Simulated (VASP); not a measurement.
Here is a VASP 6.6.1 calculation.

The input INCAR:

```
PREC = Accurate
ENCUT = 520
EDIFF = 1E-7
ISMEAR = -1
SIGMA = 0.06122561905347299
LREAL = False
LASPH = True
NELM = 100
ALGO = Normal
ISIF = 2
LWAVE = False
LCHARG = True
GGA = PE
LELF = True
LVHAR = True
NBANDS = 23
```

The input KPOINTS:

```
regular mesh
0
Gamma
  9 9 9
```

The input POSCAR:

```
CeO3
1.0
    4.3956921336      0.0000000000      0.0000000000
    0.0000000000      4.3956921336      0.0000000000
    0.0000000000      0.0000000000      4.3956921336
Ce O
1 3
Direct
    0.0000000000      0.0000000000      0.0000000000
    0.5000000000      0.0000000000      0.0000000000
    0.0000000000      0.5000000000      0.0000000000
    0.0000000000      0.0000000000      0.5000000000
```

Potentials or basis: VASP PAW PBE potentials, release 64 (Ce, O).

Command:

```bash
$ cat potpaw_PBE.64/Ce/POTCAR potpaw_PBE.64/O/POTCAR > POTCAR
$ mpirun -np 1 vasp_std > vasp.out
```

Problem. Estimate the band gap on the k mesh.

Solution. Zero (band 15 reaches -0.89 eV, above the bottom of band 16 at -1.43 eV).

Problem. Estimate the pressure.

Solution. -1.8 GPa.

Caveat: spin-orbit coupling is left out, which moves the levels of the heavy elements; the run has no spin polarisation; without U or exact exchange the f levels are misplaced, which can close gaps and shift moments and volumes. Spin polarisation is off, so any magnetic state and its effect on volume and gap are missing.

The PBE single point behind this (4 atoms in its input) took 80 s on one MPI rank of Intel Xeon Platinum 8488C (Sapphire Rapids). The host was shared, so the time is rough.
